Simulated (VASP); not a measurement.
# C (C2/m) in VASP: further runs

Runs on C. Level: PBE+D3(BJ). Tasks: single point.

All numbers are computed with VASP 6.6.1; they aren't measurements. Logs are shortened: lines on timing, memory, paths and dates and some standing lists are left out, and cuts for length are marked.

### Step 1. The cell of the first run

Symmetry: C2/m, No. 12, monoclinic system. Conventional cell: a = 4.269 Å, b = 2.465 Å, c = 3.650 Å, α = 90.00°, β = 112.95°, γ = 90.00°. C (site symmetry m) has 3 C at 1.37 to 1.54 Å within 1.8 Å.

### Step 2. Single point, PBE+D3(BJ) (atoms displaced along several vibrational modes)

Contents of INCAR:

```
SYSTEM = C
  PREC = Accurate
  ENCUT = 520
  EDIFF = 1E-6
  ISMEAR = 0
  SIGMA = 0.05
  LREAL = .False.
  LASPH = .True.
  NELM = 100
  ALGO = Normal
  ISIF = 2
  LWAVE = .False.
  LCHARG = .False.
  GGA = PE
  IVDW = 12
  NBANDS = 11
```

Contents of KPOINTS:

```
Automatic mesh
0
Gamma
  15 15 15
  0 0 0
```

Contents of POSCAR:

```
C
1.0
    1.2324809262      0.7115731945      3.3609366220
   -1.2324809262      0.7115731945      3.3609366220
    0.0000000000     -1.4231463891      3.3609366220
C
2
Direct
    0.1782984507      0.1782984507      0.1361383465
    0.8217015493      0.8217015493      0.8638616535
```

Potentials or basis: VASP PAW PBE potentials, release 64 (C).

On the command line:

```bash
$ cat potpaw_PBE.64/C/POTCAR > POTCAR
$ mpirun -np 1 vasp_std > vasp.out
```

OUTCAR:

```text
SYSTEM = C
   PREC = Accurate
   ENCUT = 520
   EDIFF = 1E-6
   ISMEAR = 0
   LREAL = .False.
   LASPH = .True.
   NELM = 100
   ISIF = 2
   GGA = PE
   IVDW = 12
 IVDW          = 12

 ion  position               nearest neighbor table
   1  0.178  0.178  0.136-   2 1.37   2 1.37   2 1.54
   2  0.822  0.822  0.864-   1 1.37   1 1.37   1 1.54

  LATTYP: Found a trigonal (rhomboedric) cell.
 ALAT       =     3.6498274783
 COS(alpha) =     0.7719417768

  Lattice vectors:

 A1 = (   1.2324809262,   0.7115731945,   3.3609366220)
 A2 = (  -1.2324809262,   0.7115731945,   3.3609366220)
 A3 = (   0.0000000000,  -1.4231463891,   3.3609366220)

Analysis of symmetry for initial positions (statically):
=====================================================================
 Subroutine PRICEL returns:
 Original cell was already a primitive cell.

 Routine SETGRP: Setting up the symmetry group for a
 trigonal (rhombohedral) supercell.

 Subroutine GETGRP returns: Found  4 space group operations
 (whereof  4 operations were pure point group operations)
 out of a pool of 12 trial point group operations.

The static configuration has the point symmetry C_2h.

Analysis of symmetry for dynamics (positions and initial velocities):
=====================================================================
 Subroutine PRICEL returns:
 Original cell was already a primitive cell.

 Routine SETGRP: Setting up the symmetry group for a
 trigonal (rhombohedral) supercell.

 Subroutine GETGRP returns: Found  4 space group operations
 (whereof  4 operations were pure point group operations)
 out of a pool of 12 trial point group operations.

The dynamic configuration has the point symmetry C_2h.

 Subroutine INISYM returns: Found  4 space group operations
 (whereof  4 operations are pure point group operations),
 and found     1 'primitive' translations

----------------------------------------------------------------------------------------

                                     Primitive cell

  volume of cell :      17.6853

  direct lattice vectors                    reciprocal lattice vectors
     1.232480926  0.711573195  3.360936622     0.405685791  0.234222801  0.099178702
    -1.232480926  0.711573195  3.360936622    -0.405685791  0.234222801  0.099178702
     0.000000000 -1.423146389  3.360936622     0.000000000 -0.468445602  0.099178702

  length of vectors
     3.649827478  3.649827478  3.649827478     0.478829507  0.478829507  0.478829507
[... 88 lines left out ...]
   ISYM   =      2    0-nonsym 1-usesym 2-fastsym
   POTIM  = 0.5000    time-step for ionic-motion
   TEBEG  =    0.0;   TEEND  =   0.0 temperature during run
   PSTRESS=    0.0 pullay stress
   NELECT =       8.0000    total number of electrons
   NUPDOWN=      -1.0000    fix difference up-down
   EMIN   =  10.00;   EMAX   =-10.00  energy-range for DOS
   EFERMI =   0.00;   METHOD = LEGACY
   ISMEAR =     0;   SIGMA  =   0.05  broadening in eV -4-tet -1-fermi 0-gaus
   EFERMI_NEDOS =   21; number of points for ismear=-14 and -15
   IALGO  =     38    algorithm
   IMIX   =      4    mixing-type and parameters
     AMIX     =   0.40;   BMIX     =  1.00
     AMIX_MAG =   1.60;   BMIX_MAG =  1.00
  volume/ion in A,a.u.               =       8.84        59.67
  Fermi-wavevector in a.u.,A,eV,Ry     =   1.256708  2.374834 21.487884  1.579315
  Thomas-Fermi vector in A             =   2.390403
   LORBIT       =      0    0 simple, 1 ext, 2 COOP (PROOUT), +10 PAW based schemes
   GGA     = PE    functional components
   LHFCALC =     F    Hartree Fock is set to
   AEXX    =    0.0000 exact exchange contribution
   IVDW    =    12    specifies the selected vdW correction
   LEPSILON=     F    determine dielectric tensor
   LRPA    =     F    only Hartree local field effects (RPA)
 non-spin polarized calculation
 Gauss-broadening in eV      SIGMA  =   0.05
  energy-cutoff  :      520.00
  volume of cell :       17.69
 maximum number of plane-waves:       490
   NGX = 13   NGY = 13   NGZ = 13

 number of electron       8.0000000 magnetization

 Free energy of the ion-electron system (eV)
  ---------------------------------------------------
  ext. energy  EPLUGINS =         0.00000000
  ---------------------------------------------------
  free energy    TOTEN  =       -18.05612988 eV

  energy without entropy =      -18.05612988  energy(sigma->0) =      -18.05612988

 E-fermi :   4.6540     XC(G=0): -10.3049

 val. band max:        4.4592587030   @ k =  -0.2000   0.4000   0.0667
 cond. band min:       4.8676457500   @ k =  -0.1333   0.4667   0.1333
 fundamental gap:      0.4083870470
 Fermi energy:         4.6540421298

 k-point     1 :       0.0000    0.0000    0.0000
  band No.  band energies     occupation
      1     -15.0080      2.00000
      2      -1.9370      2.00000
      3      -0.0665      2.00000
      4       3.5983      2.00000
      5       8.8871      0.00000
      6      10.6850      0.00000
      7      15.4153      0.00000
      8      16.1465      0.00000
      9      17.3587      0.00000
     10      27.2262      0.00000
     11      29.9815      0.00000
[... 309 lines left out ...]
 k-point    24 :       0.2667    0.0667   -0.0000
  band No.  band energies     occupation
      1     -13.6203      2.00000
      2      -2.9989      2.00000
      3      -0.6619      2.00000
      4       0.2944      2.00000
      5      10.8592      0.00000
      6      12.3389      0.00000
      7      12.5897      0.00000
      8      17.6095      0.00000
      9      20.3162      0.00000
     10      23.8553      0.00000
     11      28.0834      0.00000

 [... further k-points ...]

------------------------ aborting loop because EDIFF is reached ----------------------------------------

 Edisp (eV)   -0.31253

 E8    (eV) :    -0.0885

  FORCE on cell =-STRESS in cart. coord.  units (eV):
  Direction    XX          YY          ZZ          XY          YZ          ZX
  --------------------------------------------------------------------------------------
  -------------------------------------------------------------------------------------
  Total       2.25666    -0.26732    -0.04632     0.00000     0.26290     0.00000
  in kB     204.44010   -24.21770    -4.19592     0.00000    23.81705     0.00000
  external pressure =       58.68 kB  Pullay stress =        0.00 kB

 VOLUME and BASIS-vectors are now :
 -----------------------------------------------------------------------------
  energy-cutoff  :      520.00
  volume of cell :       17.69
      direct lattice vectors                 reciprocal lattice vectors
     1.232480926  0.711573195  3.360936622     0.405685791  0.234222801  0.099178702
    -1.232480926  0.711573195  3.360936622    -0.405685791  0.234222801  0.099178702
     0.000000000 -1.423146389  3.360936622     0.000000000 -0.468445602  0.099178702

 POSITION                                       TOTAL-FORCE (eV/Angst)
 -----------------------------------------------------------------------------------
      0.00000      0.06000      1.65605         0.000000     -5.472998      0.724046
      0.00000     -0.06000      8.42676         0.000000      5.472998     -0.724046
 -----------------------------------------------------------------------------------
    total drift:                                0.000000     -0.000000      0.000000

  FREE ENERGIE OF THE ION-ELECTRON SYSTEM (eV)
  ---------------------------------------------------
  free  energy   TOTEN  =       -18.3686565968 eV

  energy  without entropy=      -18.3686565968  energy(sigma->0) =      -18.36865660
```

It took 3.3 min on 1 thread of Intel Xeon Platinum 8259CL at 2.50GHz (Skylake/Cascade Lake), shared host; peak memory 0.27 GiB.

What came out:

```
Free energy                : -18.3687 eV
Pressure                   : 5.9 GPa
Largest force              : 5.521 eV/Å
Dispersion energy per atom : -0.156 eV
```

Forces on the atoms (eV/Å):
```
C    0.000 -5.473  0.724
C    0.000  5.473 -0.724
```

Caveat: the cell differs from its parent crystal (atoms displaced along several vibrational modes); the stress differs along the axes, from -2 to 20 GPa; forces of over 1 eV/Å act on the atoms, so gaps and moduli don't describe the material at rest.

### Step 3. Single point, PBE+D3(BJ) (atoms displaced along several vibrational modes)

Contents of INCAR:

```
PREC = Accurate
ENCUT = 520
EDIFF = 1E-6
ISMEAR = 0
SIGMA = 0.05
LREAL = False
LASPH = True
NELM = 100
ALGO = Normal
ISIF = 2
LWAVE = False
LCHARG = False
GGA = PE
IVDW = 12
NBANDS = 11
```

Contents of KPOINTS:

```
regular mesh
0
Gamma
  15 15 15
```

Contents of POSCAR:

```
C
1.0
    1.2324809262      0.7115731945      3.3609366220
   -1.2324809262      0.7115731945      3.3609366220
    0.0000000000     -1.4231463891      3.3609366220
C
2
Direct
    0.1818466323      0.1818466323      0.1502265542
    0.8181533677      0.8181533677      0.8497734458
```

Potentials or basis: VASP PAW PBE potentials, release 64 (C).

On the command line:

```bash
$ cat potpaw_PBE.64/C/POTCAR > POTCAR
$ mpirun -np 1 vasp_std > vasp.out
```

OUTCAR:

```text
PREC = Accurate
   ENCUT = 520
   EDIFF = 1E-6
   ISMEAR = 0
   LREAL = False
   LASPH = True
   NELM = 100
   ISIF = 2
   GGA = PE
   IVDW = 12
 IVDW          = 12

 ion  position               nearest neighbor table
   1  0.182  0.182  0.150-   2 1.38   2 1.38   2 1.52
   2  0.818  0.818  0.850-   1 1.38   1 1.38   1 1.52

  LATTYP: Found a trigonal (rhomboedric) cell.
 ALAT       =     3.6498274783
 COS(alpha) =     0.7719417768

  Lattice vectors:

 A1 = (   1.2324809262,   0.7115731945,   3.3609366220)
 A2 = (  -1.2324809262,   0.7115731945,   3.3609366220)
 A3 = (   0.0000000000,  -1.4231463891,   3.3609366220)

Analysis of symmetry for initial positions (statically):
=====================================================================
 Subroutine PRICEL returns:
 Original cell was already a primitive cell.

 Routine SETGRP: Setting up the symmetry group for a
 trigonal (rhombohedral) supercell.

 Subroutine GETGRP returns: Found  4 space group operations
 (whereof  4 operations were pure point group operations)
 out of a pool of 12 trial point group operations.

The static configuration has the point symmetry C_2h.

Analysis of symmetry for dynamics (positions and initial velocities):
[... 174 lines left out ...]
      7      14.8261      0.00000
      8      16.2423      0.00000
      9      17.3138      0.00000
     10      27.3478      0.00000
     11      29.9886      0.00000
[... 309 lines left out ...]
 k-point    24 :       0.2667    0.0667   -0.0000
  band No.  band energies     occupation
      1     -13.5873      2.00000
      2      -2.7298      2.00000
      3      -0.6263      2.00000
      4       0.1021      2.00000
      5      10.5440      0.00000
      6      12.7248      0.00000
      7      12.8578      0.00000
      8      17.3337      0.00000
      9      20.3053      0.00000
     10      23.4224      0.00000
     11      27.7188      0.00000

 [... further k-points ...]

------------------------ aborting loop because EDIFF is reached ----------------------------------------

 Edisp (eV)   -0.31240

 E8    (eV) :    -0.0885

  FORCE on cell =-STRESS in cart. coord.  units (eV):
  Direction    XX          YY          ZZ          XY          YZ          ZX
  --------------------------------------------------------------------------------------
  -------------------------------------------------------------------------------------
  Total       1.49594    -0.32160    -0.12258     0.00000    -0.39578     0.00000
  in kB     135.52281   -29.13470   -11.10478     0.00000   -35.85572     0.00000
  external pressure =       31.76 kB  Pullay stress =        0.00 kB

 VOLUME and BASIS-vectors are now :
 -----------------------------------------------------------------------------
  energy-cutoff  :      520.00
  volume of cell :       17.69
      direct lattice vectors                 reciprocal lattice vectors
     1.232480926  0.711573195  3.360936622     0.405685791  0.234222801  0.099178702
    -1.232480926  0.711573195  3.360936622    -0.405685791  0.234222801  0.099178702
     0.000000000 -1.423146389  3.360936622     0.000000000 -0.468445602  0.099178702

 POSITION                                       TOTAL-FORCE (eV/Angst)
 -----------------------------------------------------------------------------------
      0.00000      0.04500      1.72725         0.000000     -4.226827     -1.490663
      0.00000     -0.04500      8.35556         0.000000      4.226827      1.490663
 -----------------------------------------------------------------------------------
    total drift:                               -0.000000      0.000000      0.000000

  FREE ENERGIE OF THE ION-ELECTRON SYSTEM (eV)
  ---------------------------------------------------
  free  energy   TOTEN  =       -18.4631888073 eV

  energy  without entropy=      -18.4631888073  energy(sigma->0) =      -18.46318881
```

OSZICAR:

```text
N       E                     dE             d eps       ncg     rms          rms(c)
DAV:   1     0.611169817377E+01    0.61117E+01   -0.45678E+03 20478   0.664E+02
DAV:   2    -0.187618639516E+02   -0.24874E+02   -0.23653E+02 25937   0.131E+02
DAV:   3    -0.193518984090E+02   -0.59003E+00   -0.58884E+00 25069   0.169E+01
DAV:   4    -0.193540981744E+02   -0.21998E-02   -0.21996E-02 22943   0.127E+00
DAV:   5    -0.193541067983E+02   -0.86239E-05   -0.86238E-05 25150   0.733E-02    0.637E+00
DAV:   6    -0.184361680084E+02    0.91794E+00   -0.79811E-01 23257   0.520E+00    0.370E+00
DAV:   7    -0.181475358034E+02    0.28863E+00   -0.88828E-01 23931   0.553E+00    0.105E+00
DAV:   8    -0.181509068243E+02   -0.33710E-02   -0.19912E-02 22178   0.920E-01    0.114E-01
DAV:   9    -0.181507161413E+02    0.19068E-03   -0.58953E-04 24212   0.159E-01    0.543E-02
DAV:  10    -0.181507836950E+02   -0.67554E-04   -0.11273E-04 22474   0.767E-02    0.257E-02
DAV:  11    -0.181507858827E+02   -0.21878E-05   -0.70195E-06 24076   0.169E-02    0.317E-03
DAV:  12    -0.181507861385E+02   -0.25579E-06   -0.52299E-07 22455   0.575E-03
   1 F= -.18463189E+02 E0= -.18463189E+02  d E =-.155172E-11
```

stdout:

```text
POSCAR found type information on POSCAR C
 POSCAR found :  1 types and       2 ions
 scaLAPACK will be used
 LDA part: xc-table for (Slater+PW92), standard interpolation
 POSCAR, INCAR and KPOINTS ok, starting setup
 FFT: planning ... GRIDC
 FFT: planning ... GRID_SOFT
 FFT: planning ... GRID
 WAVECAR not read
 entering main loop
```

Wall time 3.5 min (1 thread of Intel Xeon Platinum 8259CL at 2.50GHz (Skylake/Cascade Lake), shared host); peak memory 0.28 GiB.

Results:

| Item | Value |
| --- | --- |
| Free energy | -18.4632 eV |
| Pressure | 3.2 GPa |
| Largest force | 4.482 eV/Å |
| Dispersion energy per atom | -0.156 eV |

Forces on the atoms (eV/Å):
```
C    0.000 -4.227 -1.491
C    0.000  4.227  1.491
```

Caveat: the cell differs from its parent crystal (atoms displaced along several vibrational modes); the stress differs along the axes, from -3 to 14 GPa; forces of over 1 eV/Å act on the atoms, so gaps and moduli don't describe the material at rest.

### Step 4. Single point, PBE+D3(BJ) (atoms displaced along several vibrational modes)

Contents of INCAR:

```
  ALGO = Normal
  EDIFF = 1E-7
  ENCUT = 520
  GGA = PE
  ISIF = 2
  ISMEAR = 0
  IVDW = 12
  LASPH = True
  LCHARG = False
  LREAL = False
  LWAVE = False
  NBANDS = 11
  NELM = 60
  PREC = Accurate
  SIGMA = 0.05
```

Contents of KPOINTS:

```
k-points
0
Gamma
  15 15 15
```

Contents of POSCAR:

```
C
1.0
    1.2324809262      0.7115731945      3.3609366220
   -1.2324809262      0.7115731945      3.3609366220
    0.0000000000     -1.4231463891      3.3609366220
C
2
Direct
    0.1583712875      0.1583712875      0.1689113136
    0.8416287125      0.8416287125      0.8310886864
```

On the command line:

```bash
$ cat potpaw_PBE.64/C/POTCAR > POTCAR
$ mpirun -np 1 vasp_std > vasp.out
```

Run time: 4 min. Hardware: 1 thread of Intel Xeon Platinum 8259CL at 2.50GHz (Skylake/Cascade Lake), shared host; peak memory 0.28 GiB.

The run converged. Its results:

| Quantity | Value |
| --- | --- |
| Free energy | -18.6360 eV |
| Pressure | 0.3 GPa |
| Largest force | 2.274 eV/Å |
| Dispersion energy per atom | -0.156 eV |

Forces in eV/Å, atoms in the order of the input:
```
C    0.000  1.654  1.561
C    0.000 -1.654 -1.561
```

Stress tensor (GPa, compression positive):
```
-1.87  0.00  0.00
 0.00  4.47 -1.43
 0.00 -1.43 -1.67
```

Caveat: the cell differs from its parent crystal (atoms displaced along several vibrational modes); the stress differs along the axes, from -2 to 4 GPa; forces of over 1 eV/Å act on the atoms, so gaps and moduli don't describe the material at rest.

### Step 5. Single point, PBE+D3(BJ) (atoms displaced along several vibrational modes)

Contents of INCAR:

```
ALGO = Normal
EDIFF = 1E-6
ENCUT = 520
GGA = PE
ISIF = 2
ISMEAR = 0
IVDW = 12
LASPH = True
LCHARG = True
LELF = True
LREAL = False
LVHAR = True
LWAVE = False
NBANDS = 11
NELM = 100
PREC = Accurate
SIGMA = 0.05
```

KPOINTS is that of step 4.

Contents of POSCAR:

```
C
1.0
    1.2324809262      0.7115731945      3.3609366220
   -1.2324809262      0.7115731945      3.3609366220
    0.0000000000     -1.4231463891      3.3609366220
C
2
Direct
    0.1677136672      0.1677136672      0.1360935891
    0.8322863328      0.8322863328      0.8639064109
```

On the command line:

```bash
$ cat potpaw_PBE.64/C/POTCAR > POTCAR
$ mpirun -np 1 vasp_std > vasp.out
```

It took 4 min on 1 thread of Intel Xeon Platinum 8259CL at 2.50GHz (Skylake/Cascade Lake), shared host; peak memory 0.27 GiB.

It converged, with:

```yaml
Free_energy: -18.2484 eV
Pressure: 1.4 GPa
Largest_force: 5.001 eV/Å
Dispersion_energy_per_atom: -0.156 eV
```

Forces in eV/Å, atoms in the order of the input:
```
C    0.000 -4.008  2.992
C    0.000  4.008 -2.992
```

Stress tensor (GPa, compression positive):
```
12.06  0.00  0.00
 0.00 -1.92  6.88
 0.00  6.88 -6.05
```

Caveat: the cell differs from its parent crystal (atoms displaced along several vibrational modes); the stress differs along the axes, from -6 to 12 GPa; forces of over 1 eV/Å act on the atoms, so gaps and moduli don't describe the material at rest.

### Step 6. The runs side by side

```tsv
cell	pressure (GPa)	largest force (eV/Å)
as given, atomic positions A	5.9	5.52
as given, atomic positions B	3.2	4.48
as given, atomic positions C	0.3	2.27
as given, atomic positions D	1.4	5.00
```

Alike in all rows: task single point; level PBE+D3(BJ); potentials or basis VASP PAW PBE potentials, release 64 (C); no spin polarisation; k mesh 15 × 15 × 15; cutoff (eV) 520; smearing gaussian 0.05 eV.

Caveats: forces of over 1 eV/Å act on the atoms, so gaps and moduli don't describe the material at rest; the stress differs along the axes, from -2 to 20 GPa (at least some runs); the stress differs along the axes, from -3 to 14 GPa (at least some runs); the stress differs along the axes, from -2 to 4 GPa (at least some runs); the stress differs along the axes, from -6 to 12 GPa (at least some runs).

Absolute energies hang on the potentials; compare differences alone.
